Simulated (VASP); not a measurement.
Input of a VASP 6.6.1 run:

The input INCAR:

```
PREC     = Accurate       # precision mode
ENCUT    = 520            # plane-wave cutoff, eV
EDIFF    = 1E-7           # SCF threshold, eV
ISMEAR   = 0              # smearing method
SIGMA    = 0.02           # smearing width, eV
LREAL    = F              # projectors in reciprocal space
LASPH    = T              # aspherical terms in the spheres
NELM     = 120            # most SCF steps
ALGO     = Normal         # electronic algorithm
ISIF     = 2              # what is computed and relaxed
LWAVE    = F              # write WAVECAR
LCHARG   = F              # write CHGCAR
GGA      = PS             # functional
IBRION   = 2              # ionic algorithm
NSW      = 60             # ionic steps
EDIFFG   = -0.002         # ionic threshold
GGA_COMPAT= F            
NELMIN   = 4
```

Contents of KPOINTS:

```
regular mesh
0
Gamma
  9 9 6
```

File POSCAR:

```
BN
1.0
    2.5385370396      0.0000000000      0.0000000000
   -1.2692685198      2.1984375648      0.0000000000
    0.0000000000      0.0000000000      4.2656941373
B N
2 2
Direct
    0.3333333333      0.6666666667     -0.0002814119
    0.6666666667      0.3333333333      0.4997185881
    0.3333333333      0.6666666667      0.3742814119
    0.6666666667      0.3333333333      0.8742814119
```

Potentials or basis: VASP PAW PBE potentials, release 64 (B, N).

Run with:

```console
$ cat potpaw_PBE.64/B/POTCAR potpaw_PBE.64/N/POTCAR > POTCAR
$ mpirun -np 1 vasp_std > vasp.out
```

(1) Predict the energy gained by relaxing.

(2) What does it give for the band gap on the k mesh?

Results:

(1) 0.0 meV/atom.

(2) 4.91 eV (least direct gap 7.98 eV).

Caveat: the cell differs from its parent crystal (strained cell).

Run time: the PBEsol relaxation behind this (4 atoms in its input) needed 36 s of wall time on one MPI rank of Intel Xeon 8259CL. The host was shared, so the time is rough.
